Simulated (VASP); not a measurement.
Set up this calculation in VASP 6.6.1, as the native input.

| Quantity | Value |
| --- | --- |
| Task | single point |
| Functional | PBE |
| Potentials or basis | VASP PAW PBE potentials, release 64 (Ca_sv, C, O) |
| Cutoff | 520 eV |
| k mesh | 4 × 4 × 1 |
| Occupations | gaussian, width 0.1 eV |
| Spin | no spin polarisation |
| Dipole correction | yes |
| Further INCAR settings | ALGO = Normal; EDIFF = 1e-07; NBANDS = 56 |

The structure of Ca8CO lies in POSCAR:

```
Ca8CO
1.0
    7.8132359319      0.0000000000      0.0000000000
    0.0000000000      7.8132359319      0.0000000000
    0.0000000000      0.0000000000     20.6093934330
Ca C O
8 1 1
Direct
    0.2500000000      0.2500000000      0.1940862555
    0.2500000000      0.7500000000      0.1940862555
    0.7500000000      0.2500000000      0.1940862555
    0.7500000000      0.7500000000      0.1940862555
    0.0000000000      0.0000000000      0.3206981057
    0.0000000000      0.5000000000      0.3206981057
    0.5000000000      0.0000000000      0.3206981057
    0.5000000000      0.5000000000      0.3206981057
    0.1662318909      0.7500000000      0.4662627973
    0.3337681091      0.7500000000      0.4662627973
```

One way to write it, as run:

INCAR

```
SYSTEM = Ca8CO
  ALGO = Normal
  DIPOL = 0.5 0.5 0.299
  EDIFF = 1E-7
  ENCUT = 520
  GGA = PE
  IDIPOL = 3
  ISIF = 2
  ISMEAR = 0
  LASPH = .TRUE.
  LCHARG = .TRUE.
  LDIPOL = .TRUE.
  LELF = .TRUE.
  LREAL = .FALSE.
  LVACPOTAV = .TRUE.
  LVHAR = .TRUE.
  LWAVE = .FALSE.
  NBANDS = 56
  NELM = 60
  PREC = Accurate
  SIGMA = 0.1
```

KPOINTS

```
k-points
0
G
  4 4 1
  0 0 0
```

Potentials or basis: VASP PAW PBE potentials, release 64 (Ca_sv, C, O).

Command:

```sh
$ cat potpaw_PBE.64/Ca_sv/POTCAR potpaw_PBE.64/C/POTCAR potpaw_PBE.64/O/POTCAR > POTCAR
$ mpirun -np 1 vasp_std > vasp.out
```

Results of the run:

```yaml
Largest_force: 8.252 eV/Å
Band_gap_on_the_k_mesh: zero (bands 45 and 46 overlap by 0.12 eV)
```

It took 55 min on 1 thread of AMD EPYC 7R43 64-Core Processor (Zen 3), with other jobs on the host, peak memory 1.3 GiB.
